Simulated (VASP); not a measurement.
Input of a VASP 6.6.1 run:

Contents of INCAR:

```
PREC = Accurate
ENCUT = 520
EDIFF = 1E-7
ISMEAR = 0
SIGMA = 0.02
LREAL = False
LASPH = True
NELM = 80
ALGO = Normal
ISIF = 2
LWAVE = False
LCHARG = False
GGA = PE
NBANDS = 66
```

Contents of KPOINTS:

```
regular mesh
0
Gamma
  6 6 4
```

Contents of POSCAR:

```
Zn3Se2S
1.0
    5.9712693000     -3.4450322000      0.0000000000
    5.9712693000      3.4450322000      0.0000000000
    0.0000000000      0.0000000000      6.5274593000
Zn Se S
6 4 2
Direct
    0.1663060000      0.5121540000      0.4996460000
    0.8445010000      0.1554990000      0.5165590000
    0.4878460000      0.8336940000      0.4996460000
    0.5121540000      0.1663060000      0.9996460000
    0.1554990000      0.8445010000      0.0165590000
    0.8336940000      0.4878460000      0.9996460000
    0.1667940000      0.5034360000      0.8795050000
    0.4965640000      0.8332060000      0.8795050000
    0.5034360000      0.1667940000      0.3795050000
    0.8332060000      0.4965640000      0.3795050000
    0.8374610000      0.1625390000      0.8801390000
    0.1625390000      0.8374610000      0.3801390000
```

Potentials or basis: VASP PAW PBE potentials, release 64 (Zn, Se, S).

The run is started by

```console
$ cat potpaw_PBE.64/Zn/POTCAR potpaw_PBE.64/Se/POTCAR potpaw_PBE.64/S/POTCAR > POTCAR
$ mpirun -np 1 vasp_std > vasp.out
```

Question: What does it give for the pressure?

Answer: 0.2 GPa.

Question: Predict the largest force.

Answer: 0.006 eV/Å.

Forces in eV/Å, atoms in the order of the input:
```
Zn   0.001  0.001 -0.006
Zn   0.000 -0.002  0.002
Zn  -0.001  0.001 -0.006
Zn   0.001 -0.001 -0.006
Zn   0.000  0.002  0.002
Zn  -0.001 -0.001 -0.006
Se  -0.002 -0.001  0.006
Se   0.002 -0.001  0.006
Se  -0.002  0.001  0.006
Se   0.002  0.001  0.006
S    0.000  0.001 -0.003
S    0.000 -0.001 -0.003
```

Cost: the PBE single point behind this (12 atoms in its input) took 25 min of wall time on one MPI rank of virtual AMD Turin. The host was shared with other jobs.
